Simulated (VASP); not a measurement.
Input of a VASP 6.6.1 run:

The input INCAR:

```
SYSTEM = Ge
PREC = Accurate ; ENCUT = 520
EDIFF = 1E-7 ; ISMEAR = 0
SIGMA = 0.1 ; LREAL = .False.
LASPH = .True. ; NELM = 80
ALGO = Normal ; ISIF = 2
LWAVE = .False. ; LCHARG = .True.
LDIPOL = .True. ; IDIPOL = 3
DIPOL = 0.5 0.5 0.500 ; GGA = PE
LELF = .True. ; LVHAR = .True.
LVACPOTAV = .True. ; NBANDS = 51
```

KPOINTS

```
Automatic mesh
0
Gamma
  9 9 1
  0 0 0
```

POSCAR

```
Ge
1.0
    4.0581567079      0.0000000000      0.0000000000
   -2.0290783540      3.5144668016      0.0000000000
    0.0000000000      0.0000000000     29.5329916876
Ge
6
Direct
    0.3333333333      0.6666666667      0.3724648053
    0.6666666667      0.3333333333      0.4009232664
    0.6666666667      0.3333333333      0.4857707695
    0.3333333333      0.6666666667      0.5142292305
    0.3333333333      0.6666666667      0.5990767336
    0.6666666667      0.3333333333      0.6275351947
```

Potentials or basis: VASP PAW PBE potentials, release 64 (Ge_d).

Command:

```console
$ cat potpaw_PBE.64/Ge_d/POTCAR > POTCAR
$ mpirun -np 1 vasp_std > vasp.out
```

Task: Estimate the band gap on the k mesh.

Result: Zero (bands 42 and 43 overlap by 0.40 eV).

Task: Estimate the largest force.

Result: 0.311 eV/Å.

Forces in eV/Å, atoms in the order of the input:
```
Ge   0.000  0.000  0.131
Ge   0.000  0.000 -0.311
Ge   0.000  0.000  0.162
Ge   0.000  0.000 -0.162
Ge   0.000  0.000  0.311
Ge   0.000  0.000 -0.131
```

The PBE single point behind this (6 atoms in its input) took 6.2 min on one MPI rank of Intel Xeon Platinum 8488C (Sapphire Rapids). The host was shared with other jobs, which can slow a run.
